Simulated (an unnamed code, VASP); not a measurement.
**FePt in VASP and in the unnamed code**

```
Fe Pt
1.0
     2.72350    0.00000    0.00000
     0.00000    2.72350    0.00000
     0.00000    0.00000    3.72000
Fe Pt
1 1
Direct
  0.00000 0.00000 0.00000
  0.50000 0.50000 0.50000
```

Alike in both runs: task electric field gradients; functional r2SCAN; k mesh 12 × 12 × 9; occupations fermi-dirac, width 0.05 eV; collinear spin.

```csv
,VASP,unnamed code
version,VASP 6.6.1,unnamed code
potentials or method,"VASP PAW PBE potentials, release 64 (Fe, Pt)","plane-wave PAW, scalar-relativistic"
plane-wave cutoff (eV),520,500
valence electrons in the cell,18,34
```

```tsv
	VASP	unnamed code	unnamed code less VASP
pressure (GPa)	2.1	2.0	-0.03
traceless stress, the component that is largest in VASP (GPa)	-0.28	-0.31	-0.031
net moment per atom (μB)	1.78	1.78	+0.007
size of the moment on the site where the two differ most (μB)	0.33	0.41	+0.077
size of Vzz on the site where it differs most (V/Å²)	89.4	74.7	-14.70
```

VASP's potentials were made for PBE, not for r2SCAN. Site moments also hang on the region over which each program counts them. VASP's potentials hold 18 valence electrons a cell and the unnamed code's 34, so a difference there can come from the potentials and not from the codes. The unnamed code's warnings: stability check not made.

Neither program's run includes spin-orbit coupling.

How long it took:

- unnamed code: 43 s of wall time on 1 thread of an Arm Neoverse V2, started by `dft run input.yaml --threads 1 --pin off --max-ram 3072MiB --backend cpu --events-out ev --progress --plain --runs-dir out`.

Each time is that of a single run on a host shared with other jobs, which can slow it. A time includes anything else that the run computed. The unnamed code was a development build.
